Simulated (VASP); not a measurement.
AlPt:

```
Al Pt
1.0
     0.00000    2.48528    2.48528
     2.48528    0.00000    2.48528
     2.48528    2.48528    0.00000
Al Pt
1 1
Cartesian
  2.4853 2.4853 2.4853
  0.0000 0.0000 0.0000
```

The cell was generated, and may not be a known phase.

```yaml
Program: VASP 6.6.1
Task: relaxation of cell and atoms
Functional: PBE
Potentials_or_basis: VASP PAW PBE potentials, release 64 (Al, Pt)
Cutoff: 500 eV
k_mesh: 6 × 6 × 6
Occupations: gaussian, width 0.1 eV
Spin: no spin polarisation
```

At the start: pressure 16.3 GPa; volume 15.35 Å³/atom.

Problem. How do energy, volume and symmetry change on relaxing?

Solution. Over 3 steps the energy falls by 71.5 meV/atom and the volume is 16.93 Å³/atom (+10.3 %); space group Fm-3m (No. 225, to 0.1 Å) before and after.

Step by step:
| step | energy change (eV) | largest force (eV/Å) | pressure (GPa) | volume (Å³) |
| --- | --- | --- | --- | --- |
| 1 | 0.0000 | 0.0000 | 16.30 | 30.70 |
| 2 | 0.0511 | 0.0000 | -12.55 | 38.18 |
| 3 | -0.1429 | 0.0000 | -0.32 | 33.86 |

Final structure:
```cif
data_structure
_symmetry_space_group_name_H-M 'P 1'
_symmetry_Int_Tables_number 1
_cell_length_a 3.6313
_cell_length_b 3.6313
_cell_length_c 3.6313
_cell_angle_alpha 60.000
_cell_angle_beta 60.000
_cell_angle_gamma 60.000
_cell_volume 33.86
loop_
_atom_site_label
_atom_site_type_symbol
_atom_site_fract_x
_atom_site_fract_y
_atom_site_fract_z
_atom_site_occupancy
Al1 Al 0.50000 0.50000 0.50000 1
Pt1 Pt 0.00000 0.00000 0.00000 1
```

Caveat: the k points lie up to 0.35 Å⁻¹ apart in the final cell, too coarse for converged energies and pressures of a metal.

Time and hardware: the PBE cell relaxation behind this (2 atoms in its input) took 32 s of wall time on one MPI rank of Intel Xeon 8259CL. The command was `mpirun -np 1 vasp_std > vasp.out`. The host was shared, so the time is rough.
